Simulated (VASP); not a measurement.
# ZrC (Fm-3m) in VASP: notebook, part 2 of 2

VASP 6.6.1. Earlier steps stand in the parts before.

## 3. Single point, PBE

This run uses another cell than the first one, of 12.83 Å³/atom.

Contents of INCAR:

```
ALGO = Normal
EDIFF = 1E-6
ENCUT = 600
GGA = PE
GGA_COMPAT = False
ISIF = 2
ISMEAR = -1
LASPH = True
LCHARG = False
LREAL = False
LWAVE = False
NBANDS = 15
NELM = 120
PREC = Accurate
SIGMA = 0.02
```

Contents of KPOINTS:

```
k-points
0
Gamma
  15 15 15
```

Contents of POSCAR:

```
ZrC
1.0
    0.0000000000      2.3411094777      2.3411094777
    2.3411094777      0.0000000000      2.3411094777
    2.3411094777      2.3411094777      0.0000000000
Zr C
1 1
Direct
    0.5000000000      0.5000000000      0.5000000000
    0.0000000000      0.0000000000      0.0000000000
```

Potentials or basis: VASP PAW PBE potentials, release 64 (Zr_sv, C).

Command:

```
$ cat potpaw_PBE.64/Zr_sv/POTCAR potpaw_PBE.64/C/POTCAR > POTCAR
$ mpirun -np 1 vasp_std > vasp.out
```

OUTCAR:

```text
EDIFF = 1E-6
   ENCUT = 600
   GGA = PE
   ISIF = 2
   ISMEAR = -1
   LASPH = True
   LREAL = False
   NELM = 120
   PREC = Accurate

 ion  position               nearest neighbor table
   1  0.500  0.500  0.500-   2 2.34   2 2.34   2 2.34   2 2.34   2 2.34   2 2.34
   2  0.000  0.000  0.000-   1 2.34   1 2.34   1 2.34   1 2.34   1 2.34   1 2.34

  LATTYP: Found a face centered cubic cell.
 ALAT       =     4.6822189554

  Lattice vectors:

 A1 = (   0.0000000000,   2.3411094777,   2.3411094777)
 A2 = (   2.3411094777,   0.0000000000,   2.3411094777)
 A3 = (   2.3411094777,   2.3411094777,   0.0000000000)

Analysis of symmetry for initial positions (statically):
=====================================================================
 Subroutine PRICEL returns:
 Original cell was already a primitive cell.

 Routine SETGRP: Setting up the symmetry group for a
 face centered cubic supercell.

 Subroutine GETGRP returns: Found 48 space group operations
 (whereof 48 operations were pure point group operations)
 out of a pool of 48 trial point group operations.

The static configuration has the point symmetry O_h .

Analysis of symmetry for dynamics (positions and initial velocities):
=====================================================================
 Subroutine PRICEL returns:
 Original cell was already a primitive cell.

 Routine SETGRP: Setting up the symmetry group for a
 face centered cubic supercell.

 Subroutine GETGRP returns: Found 48 space group operations
 (whereof 48 operations were pure point group operations)
 out of a pool of 48 trial point group operations.

The dynamic configuration has the point symmetry O_h .

 Subroutine INISYM returns: Found 48 space group operations
 (whereof 48 operations are pure point group operations),
 and found     1 'primitive' translations

----------------------------------------------------------------------------------------

                                     Primitive cell

  volume of cell :      25.6623

[... 117 lines left out ...]
   LEPSILON=     F    determine dielectric tensor
   LRPA    =     F    only Hartree local field effects (RPA)
 non-spin polarized calculation
  energy-cutoff  :      600.00
  volume of cell :       25.66
 maximum number of plane-waves:       881
   NGX = 13   NGY = 13   NGZ = 13

 number of electron      16.0000000 magnetization

 Free energy of the ion-electron system (eV)
  ---------------------------------------------------
  ext. energy  EPLUGINS =         0.00000000
  ---------------------------------------------------
  free energy    TOTEN  =       -19.45673526 eV

  energy without entropy =      -19.45631006  energy(sigma->0) =      -19.45652266

 E-fermi :   9.7370     XC(G=0): -12.1909

 val. band max:        9.7282580137   @ k =   0.3333   0.2667   0.0000
 cond. band min:       9.7571842845   @ k =   0.4000   0.3333   0.0000
 fundamental gap:      0.0289262709
 Fermi energy:         9.7369793440

 k-point     1 :       0.0000    0.0000    0.0000
  band No.  band energies     occupation
      1     -38.3125      2.00000
      2     -16.0155      2.00000
      3     -16.0155      2.00000
      4     -16.0155      2.00000
      5      -1.6013      2.00000
      6      10.6837      0.00000
      7      10.6837      0.00000
      8      10.6837      0.00000
      9      10.8458      0.00000
     10      10.8458      0.00000
     11      10.8458      0.00000
     12      12.5938      0.00000
     13      12.5938      0.00000
     14      17.1881      0.00000
[... 401 lines left out ...]
      2     -16.2686      2.00000
      3     -16.0889      2.00000
      4     -16.0793      2.00000
      5      -0.8065      2.00000
      6       7.3819      2.00000
      7       9.0411      2.00000
      8       9.2949      2.00000
      9      10.3143      0.00000
     10      12.7238      0.00000
     11      13.1280      0.00000
     12      13.7625      0.00000
     13      15.7103      0.00000
     14      19.2588      0.00000
     15      22.4296      0.00000

 [... further k-points ...]

------------------------ aborting loop because EDIFF is reached ----------------------------------------

  FORCE on cell =-STRESS in cart. coord.  units (eV):
  Direction    XX          YY          ZZ          XY          YZ          ZX
  --------------------------------------------------------------------------------------
  -------------------------------------------------------------------------------------
  Total        0.6462283      0.6462283      0.6462283     -0.0000000      0.0000000     -0.0000000
  in kB       40.3460870     40.3460870     40.3460870     -0.0000000      0.0000000     -0.0000000
  external PRESSURE =      40.3460870 kB  Pullay stress =       0.0000000 kB

 VOLUME and BASIS-vectors are now :
 -----------------------------------------------------------------------------
  energy-cutoff  :      600.00
  volume of cell :       25.66
      direct lattice vectors                 reciprocal lattice vectors
     0.000000000  2.341109478  2.341109478    -0.213573951  0.213573951  0.213573951
     2.341109478  0.000000000  2.341109478     0.213573951 -0.213573951  0.213573951
     2.341109478  2.341109478  0.000000000     0.213573951  0.213573951 -0.213573951

 POSITION                                       TOTAL-FORCE (eV/Angst)
 -----------------------------------------------------------------------------------
      2.34111      2.34111      2.34111         0.000000     -0.000000     -0.000000
      0.00000      0.00000      0.00000        -0.000000      0.000000      0.000000
 -----------------------------------------------------------------------------------
    total drift:                                0.000000      0.000000      0.000000

  FREE ENERGIE OF THE ION-ELECTRON SYSTEM (eV)
  ---------------------------------------------------
  free  energy   TOTEN  =       -19.4567352568 eV

  energy  without entropy=      -19.4563100588  energy(sigma->0) =      -19.45652266
```

OSZICAR:

```text
N       E                     dE             d eps       ncg     rms          rms(c)
DAV:   1     0.112414954284E+03    0.11241E+03   -0.94231E+03  3600   0.121E+03
DAV:   2    -0.161943254676E+02   -0.12861E+03   -0.12055E+03  4601   0.304E+02
DAV:   3    -0.227698544420E+02   -0.65755E+01   -0.65320E+01  5954   0.589E+01
DAV:   4    -0.229088166788E+02   -0.13896E+00   -0.13887E+00  4474   0.602E+00
DAV:   5    -0.229102887003E+02   -0.14720E-02   -0.14720E-02  4671   0.554E-01    0.209E+01
DAV:   6    -0.195641891343E+02    0.33461E+01   -0.63123E+00  4209   0.228E+01    0.725E+00
DAV:   7    -0.194706830801E+02    0.93506E-01   -0.61330E-01  4163   0.592E+00    0.635E+00
DAV:   8    -0.194966785187E+02   -0.25995E-01   -0.33577E-01  4343   0.452E+00    0.538E+00
DAV:   9    -0.194583785989E+02    0.38300E-01   -0.61175E-02  3978   0.180E+00    0.111E+00
DAV:  10    -0.194567467069E+02    0.16319E-02   -0.73319E-03  4741   0.690E-01    0.102E-01
DAV:  11    -0.194567439664E+02    0.27405E-05   -0.20230E-04  3972   0.135E-01    0.568E-02
DAV:  12    -0.194567372732E+02    0.66932E-05   -0.46737E-06  4658   0.190E-02    0.167E-02
DAV:  13    -0.194567353428E+02    0.19304E-05   -0.24739E-06  4314   0.104E-02    0.339E-03
DAV:  14    -0.194567352568E+02    0.86038E-07   -0.87259E-08  2276   0.201E-03
   1 F= -.19456735E+02 E0= -.19456523E+02  d E =-.425198E-03
```

stdout:

```text
POSCAR found type information on POSCAR ZrC
 POSCAR found :  2 types and       2 ions
 scaLAPACK will be used
 LDA part: xc-table for (Slater+PW92), standard interpolation
 POSCAR, INCAR and KPOINTS ok, starting setup
 FFT: planning ... GRIDC
 FFT: planning ... GRID_SOFT
 FFT: planning ... GRID
 WAVECAR not read
 entering main loop
```

Run time: 94 s. Hardware: 1 thread of Intel Xeon 8259CL, shared host; peak memory 0.2 GiB.

What came out:

```yaml
Free_energy: -19.4567 eV
Pressure: 4.0 GPa
Band_gap_on_the_k_mesh: zero (bands 8 and 9 overlap by 1.30 eV)
```

Caveat: the cell stands under pressure.

The gap in the log of VASP goes by the Fermi energy; the results here count the filled bands.